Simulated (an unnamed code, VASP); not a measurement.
# Two plane-wave programs on Cd3HgTe4

```
Cd Te Hg
1.0
    -3.31409    3.31409    6.62855
     3.31409   -3.31409    6.62855
     3.31409    3.31409   -6.62855
Cd Te Hg
3 4 1
Direct
  0.75000 0.25000 0.50000
  0.50000 0.50000 0.00000
  0.25000 0.75000 0.50000
  0.12545 0.62364 0.00000
  0.87455 0.87455 0.49819
  0.62364 0.12545 0.00000
  0.37636 0.37636 0.50181
  0.00000 0.00000 0.00000
```

Alike in both runs: task single point; functional PBE; k mesh 4 × 4 × 4; no spin polarisation.

|  | VASP | unnamed code |
| --- | --- | --- |
| version | VASP 6.6.1 | unnamed code |
| potentials or method | VASP PAW PBE potentials, release 64 (Cd, Te, Hg) | plane waves, PAW |
| plane-wave cutoff (eV) | 520 | 420 |
| occupations | gaussian, width 0.01 eV | fixed |
| valence electrons in the cell | 72 | 144 |

```csv
,VASP,unnamed code,unnamed code less VASP
gap on the k mesh at the Fermi level (eV),0.20,0.20,+0.004
pressure (GPa),0.1,0.0,-0.09
```

VASP's potentials hold 72 valence electrons a cell and the unnamed code's 144, so a difference there can come from the potentials and not from the codes.

Neither program's run includes spin-orbit coupling.

Cost of the runs:

- unnamed code: 13 s of wall time on 2 threads of an Arm Neoverse V1, started by `dft run input.yaml --threads 2 --pin off --max-ram 3686MiB --backend cpu --events-out ev --progress --plain --runs-dir out`.

Each time is that of a single run on a host shared with other jobs, which can slow it. A time includes anything else that the run computed. The unnamed code was a development build.
